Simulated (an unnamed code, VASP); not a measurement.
## Two plane-wave programs on SiNi3

Contents of INCAR:

```
PREC     = Accurate       # precision mode
ENCUT    = 600            # plane-wave cutoff, eV
EDIFF    = 1E-6           # SCF threshold, eV
ISMEAR   = -1             # smearing method
SIGMA    = 0.05           # smearing width, eV
LREAL    = False          # projectors in reciprocal space
LASPH    = True           # aspherical terms in the spheres
NELM     = 120            # most SCF steps
ALGO     = Normal         # electronic algorithm
ISIF     = 2              # what is computed and relaxed
LWAVE    = False          # write WAVECAR
LCHARG   = True           # write CHGCAR
GGA      = PE             # functional
LELF     = True           # ELF
LVHAR    = True         
NBANDS   = 44             # bands
GGA_COMPAT= False
```

KPOINTS

```
regular mesh
0
Gamma
  4 8 8
```

File POSCAR:

```
SiNi3
1.0
    7.0840000000      0.0000000000      0.0000000000
    0.0000000000      3.5420000000      0.0000000000
    0.0000000000      0.0000000000      3.5420000000
Si Ni
2 6
Direct
    0.0000000000      0.0000000000      0.0000000000
    0.5000000000      0.0000000000      0.0000000000
    0.0000000000      0.5000000000      0.5000000000
    0.2500000000      0.0000000000      0.5000000000
    0.2500000000      0.5000000000      0.0000000000
    0.5000000000      0.5000000000      0.5000000000
    0.7500000000      0.0000000000      0.5000000000
    0.7500000000      0.5000000000      0.0000000000
```

Input for the unnamed code:

```yaml
crystal:
  lattice:
    - [7.084, 0.0, 0.0]
    - [0.0, 3.542, 0.0]
    - [0.0, 0.0, 3.542]
  atoms:
    - { symbol: Si, position: [0.0, 0.0, 0.0] }
    - { symbol: Ni, position: [0.0, 0.5, 0.5] }
    - { symbol: Ni, position: [0.25, 0.0, 0.5] }
    - { symbol: Ni, position: [0.25, 0.5, 0.0] }
    - { symbol: Si, position: [0.5, 0.0, 0.0] }
    - { symbol: Ni, position: [0.5, 0.5, 0.5] }
    - { symbol: Ni, position: [0.75, 0.0, 0.5] }
    - { symbol: Ni, position: [0.75, 0.5, 0.0] }
  symmetry: { tolerance: 0.0003 }
hamiltonian:
  xc: pbe
  pseudopotentials: { kind: paw, paw: { folder: soft_1 } }
basis:
  ecutwfc: 420
magnetization:
  spin_polarized: false
scf:
  occupations: { method: fermi_dirac, width: 0.05 }
kpoints:
  mp_grid: { grid: [4, 8, 8], shift: [0, 0, 0] }
output:
  forces: true
  stress: true
  eigenvalues: true
  write_density: true
  write_potential: true
  elf: true
  volumetric_format: npy
```

Alike in both runs: task single point; functional PBE; k mesh 4 × 8 × 8; occupations fermi-dirac, width 0.05 eV; no spin polarisation.

|  | VASP | unnamed code |
| --- | --- | --- |
| version | VASP 6.6.1 | unnamed code |
| potentials or method | VASP PAW PBE potentials, release 64 (Si, Ni) | PAW plane waves |
| plane-wave cutoff (eV) | 600 | 420 |
| valence electrons in the cell | 68 | 116 |

|  | VASP | unnamed code | unnamed code less VASP |
| --- | --- | --- | --- |
| pressure (GPa) | -6.0 | -6.0 | +0.05 |

The functional is the same, so the differences come from potentials, cutoffs and numerics. VASP's potentials hold 68 valence electrons a cell and the unnamed code's 116, so a difference there can come from the potentials and not from the codes.

Time and hardware:

- unnamed code: 6.2 s of wall time on 2 threads of an Intel Xeon 6975P-C (Granite Rapids), started by `dft run input.yaml --threads 2 --pin off --max-ram 5632MiB --backend cpu --events-out ev --progress --plain --runs-dir out`.

Each time is that of a single run on a shared host, so it is rough. A time includes anything else that the run computed. The unnamed code was a development build. These times show the scale of the cost.
